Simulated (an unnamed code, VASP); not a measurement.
# Two plane-wave programs on KSrRe4

INCAR

```
ALGO = Fast
EDIFF = 1E-6
ENCUT = 520
GGA = PE
ISIF = 2
ISMEAR = 0
LASPH = T
LCHARG = F
LREAL = F
LWAVE = F
NBANDS = 32
NELM = 60
PREC = Accurate
SIGMA = 0.1
```

File KPOINTS:

```
k-points
0
Gamma
  4 4 4
```

File POSCAR:

```
KSrRe4
1.0
    0.0000000000      3.9833363400      3.9833363400
    3.9833363400      0.0000000000      3.9833363400
    3.9833363400      3.9833363400      0.0000000000
K Sr Re
1 1 4
Direct
    0.0000000000      0.0000000000      0.0000000000
    0.7500000000      0.7500000000      0.7500000000
    0.3735206500      0.3735206500      0.8794380400
    0.8794380400      0.3735206500      0.3735206500
    0.3735206500      0.3735206500      0.3735206500
    0.3735206500      0.8794380400      0.3735206500
```

Input for the unnamed code:

```yaml
crystal:
  lattice:
    - [0.0, 3.98333634, 3.98333634]
    - [3.98333634, 0.0, 3.98333634]
    - [3.98333634, 3.98333634, 0.0]
  atoms:
    - { symbol: K, position: [0.0, 0.0, 0.0] }
    - { symbol: Sr, position: [0.75, 0.75, 0.75] }
    - { symbol: Re, position: [0.37352065, 0.37352065, 0.87943804] }
    - { symbol: Re, position: [0.87943804, 0.37352065, 0.37352065] }
    - { symbol: Re, position: [0.37352065, 0.37352065, 0.37352065] }
    - { symbol: Re, position: [0.37352065, 0.87943804, 0.37352065] }
basis:
  ecutwfc: 420
kpoints:
  mp_grid: { grid: [4, 4, 4] }
hamiltonian:
  xc: pbe
scf:
  occupations: { method: gaussian, width: 0.1 }
  lower_state_search: "off"
output:
  forces: true
  stress: true
  eigenvalues: true
```

Change from the starting cell: species swapped into the NdInNi4 type (F-43m, No. 216).

Alike in both runs: task single point; functional PBE; k mesh 4 × 4 × 4; occupations gaussian, width 0.1 eV; no spin polarisation.

```csv
,VASP,unnamed code
version,VASP 6.6.1,unnamed code
potentials or method,"VASP PAW PBE potentials, release 64 (K_sv, Sr_sv, Re)","scalar-relativistic, plane waves, PAW"
plane-wave cutoff (eV),520,420
valence electrons in the cell,47,79
```

```csv
,VASP,unnamed code,unnamed code less VASP
gap on the k mesh at the Fermi level (eV),none,none,-
pressure (GPa),-7.8,-7.5,+0.22
rms of the force components (eV/Å),0.082,0.090,+0.0089
```

Atom by atom the forces differ by 0.009 eV/Å (rms over components). A gap of «none» marks a metal or a gap that the smearing closes. VASP's potentials hold 47 valence electrons a cell and the unnamed code's 79, so a difference there can come from the potentials and not from the codes.

Neither program's run includes spin-orbit coupling.

How long it took:

|  | unnamed code | VASP |
| --- | --- | --- |
| wall time | 3.8 s | not given |
| run on | 1 thread | 1 core |
| processor | Intel Xeon Platinum 8259CL (Skylake/Cascade Lake) | AMD EPYC 7R13 (Zen 3) |
| launch command | `dft run input.yaml --threads 1 --pin off --max-ram 2560MiB --backend cpu --events-out ev --progress --plain --runs-dir out` | `mpirun -np 1 vasp_std > vasp.out` |

Each time is that of a single run on a shared host, so it is rough. A run may also have computed things that aren't shown. The unnamed code was a development build. These times show the scale of the cost.
